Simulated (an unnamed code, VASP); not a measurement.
# HC20: VASP beside the unnamed code

```xyz
42
Lattice="7.2016 0.0000 0.0000 -3.3194 7.7908 0.0000 0.0000 0.0000 22.7917" Properties=species:S:1:pos:R:3 pbc="T T T"
C     1.2478    1.2988    4.0000
C    -0.4119    5.1941    4.0000
C     4.8486    1.2988    4.0000
C     3.1889    5.1941    4.0000
C     0.6932    2.5966    4.0000
C    -0.9665    6.4920    4.0000
C     4.2940    2.5966    4.0000
C     2.6343    6.4920    4.0000
C     0.4180    3.2465    5.2223
C    -1.2417    7.1418    5.2223
C     4.0188    3.2465    5.2223
C     2.3591    7.1418    5.2223
C     1.5231    0.6489    5.2223
C    -0.1366    4.5443    5.2223
C     5.1239    0.6489    5.2223
C     3.4642    4.5443    5.2223
C     1.2442    1.3061    6.4438
C    -0.4155    5.2015    6.4438
C     4.8450    1.3061    6.4438
C     3.1853    5.2015    6.4438
C     0.6969    2.5893    6.4438
C    -0.9628    6.4846    6.4438
C     4.2976    2.5893    6.4438
C     2.6379    6.4846    6.4438
C     0.4122    3.2592    7.6703
C    -1.2475    7.1546    7.6703
C     4.0130    3.2592    7.6703
C     2.3533    7.1546    7.6703
C     1.5289    0.6362    7.6703
C    -0.1308    4.5316    7.6703
C     5.1296    0.6362    7.6703
C     3.4699    4.5316    7.6703
C     1.2137    1.3803    8.7917
C    -0.4460    5.2757    8.7917
C     4.8144    1.3803    8.7917
C     3.1547    5.2757    8.7917
C     0.7274    2.5151    8.7917
C    -0.9323    6.4105    8.7917
C     4.3282    2.5151    8.7917
C     2.6685    6.4105    8.7917
H     6.5666    1.4870    9.2417
H     5.6905    3.5432    9.2417
```

Alike in both runs: task single point; functional LDA; k mesh 4 × 4 × 1; occupations gaussian, width 0.05 eV; no spin polarisation.

|  | VASP | unnamed code |
| --- | --- | --- |
| version | VASP 6.6.1 | unnamed code |
| potentials or method | VASP PAW LDA potentials, release 64 (C, H) | scalar-relativistic, plane waves, PAW |
| plane-wave cutoff (eV) | 520 | 420 |
| valence electrons in the cell | 162 | 162 |

VASP gave:

* gap on the k mesh at the Fermi level (eV): 0.05
* least direct gap on the mesh (eV): 0.10
* rms of the force components (eV/Å): 2.031

Q: Which values does the unnamed code return?

A: gap on the k mesh at the Fermi level (eV): 0.04; least direct gap on the mesh (eV): 0.10; rms of the force components (eV/Å): 2.035.

The unnamed code warns that its potentials were made for another functional, while VASP's fit it. LDA's correlation is that of Perdew and Zunger in VASP and of Perdew and Wang (1992) in the unnamed code. Atom by atom the forces differ by 0.029 eV/Å (rms over components).

Cost of the runs:

|  | VASP | unnamed code |
| --- | --- | --- |
| wall time | not given | 84 s |
| run on | 1 MPI rank | 4 threads |
| processor | AMD EPYC 7R13 (Zen 3) | Arm Neoverse N1 |
| GPUs | 1 NVIDIA H100 GPU | none |
| launch command | `mpirun -np 1 vasp_std > vasp.out` | `dft run input.yaml --threads 4 --pin off --max-ram 12288MiB --backend cpu --events-out ev --progress --plain --runs-dir out` |

Each run was timed once on a shared host, so it is rough. A time includes anything else that the run computed. The unnamed code was a development build.
